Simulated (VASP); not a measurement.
Wanted: the native input for a VASP 6.6.1 run.

```yaml
Task: single point
Functional: PBE
Potentials_or_basis: VASP PAW PBE potentials, release 64 (Al, In_d, Sb)
Cutoff: 520 eV
k_mesh: 12 × 12 × 4
Occupations: gaussian, width 0.02 eV
Spin: no spin polarisation
Dipole_correction: no
Further_INCAR_settings: ALGO = Normal; EDIFF = 1e-06; NBANDS = 26
```

The structure of Al2InSb3 lies in POSCAR:

```
Al2InSb3
1.0
    4.4477922522      0.0000000000      0.0000000000
   -2.2238961261      3.8519010812      0.0000000000
    0.0000000000      0.0000000000     10.9164975305
Al In Sb
2 1 3
Direct
    0.3333333333      0.6666666667      0.4107194624
    0.6666666667      0.3333333333      0.0881483221
    0.0000000000      0.0000000000      0.7521201210
    0.0000000000      0.0000000000      0.0113867501
    0.3333333333      0.6666666667      0.6542462488
    0.6666666667      0.3333333333      0.3333790955
```

These files were run (other wordings do the same):

INCAR

```
SYSTEM = Al2InSb3
PREC = Accurate ; ENCUT = 520
EDIFF = 1E-6 ; ISMEAR = 0
SIGMA = 0.02 ; LREAL = .False.
LASPH = .True. ; NELM = 100
ALGO = Normal ; ISIF = 2
LWAVE = .False. ; LCHARG = .False.
GGA = PE ; NBANDS = 26
```

KPOINTS

```
regular mesh
0
Gamma
  12 12 4
  0 0 0
```

Potentials or basis: VASP PAW PBE potentials, release 64 (Al, In_d, Sb).

Run with:

```bash
$ cat potpaw_PBE.64/Al/POTCAR potpaw_PBE.64/In_d/POTCAR potpaw_PBE.64/Sb/POTCAR > POTCAR
$ mpirun -np 1 vasp_std > vasp.out
```

It gave:

```json
{
 "Pressure": "1.6 GPa",
 "Largest force": "0.023 eV/Å",
 "Band gap on the k mesh": "0.64 eV"
}
```

Caveat: semilocal functionals underestimate gaps, and a narrow one can read as zero; spin-orbit coupling is left out, which moves the levels of the heavy elements.

Run time: 11 min on 1 thread of Intel Xeon 8259CL, with other jobs on the host, peak memory 0.54 GiB.
